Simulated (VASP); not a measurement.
Here is a VASP 6.6.1 calculation.

INCAR

```
SYSTEM = SiO2
ALGO = Normal
EDIFF = 1E-6
ENCUT = 600
GGA = PE
GGA_COMPAT = .False.
ISIF = 2
ISMEAR = 0
LASPH = .True.
LCHARG = .False.
LREAL = .False.
LWAVE = .False.
NBANDS = 25
NELM = 120
PREC = Accurate
SIGMA = 0.02
```

Contents of KPOINTS:

```
k-points
0
Gamma
  6 6 6
  0 0 0
```

Contents of POSCAR:

```
SiO2
1.0
   -2.5134750946      2.5137050062      3.6892002262
    2.5136789123     -2.5134653957      3.6891775302
    2.5134312470      2.5134215482     -3.6890482905
Si O
2 4
Direct
    0.0195064574     -0.0067275281      0.0124455737
    0.7695012811      0.2432751149      0.5124450747
    0.9864356591      0.6182734142      0.8544460941
    0.3945039306      0.2102055080      0.3544394253
    0.8025221977      0.1183432044      0.1704602446
    0.8945619780      0.0262816971      0.6704499901
```

Potentials or basis: VASP PAW PBE potentials, release 64 (Si, O).

Run with:

```bash
$ cat potpaw_PBE.64/Si/POTCAR potpaw_PBE.64/O/POTCAR > POTCAR
$ mpirun -np 1 vasp_std > vasp.out
```

Problem. Predict the band gap on the k mesh.

Solution. 5.73 eV.

Problem. Estimate the largest force.

Solution. 0.009 eV/Å.

Problem. What does it give for the pressure?

Solution. -0.1 GPa.

Forces on the atoms (eV/Å):
```
Si   0.000  0.000  0.000
Si   0.000  0.000  0.000
O    0.000 -0.009  0.000
O   -0.009  0.000  0.000
O    0.000  0.009  0.000
O    0.009  0.000  0.000
```

A k mesh can miss the band edges.

Cost: the PBE single point behind this (6 atoms in its input) took 8.1 min of wall time on one MPI rank of virtual AMD Turin. The host was shared, so the time is rough.
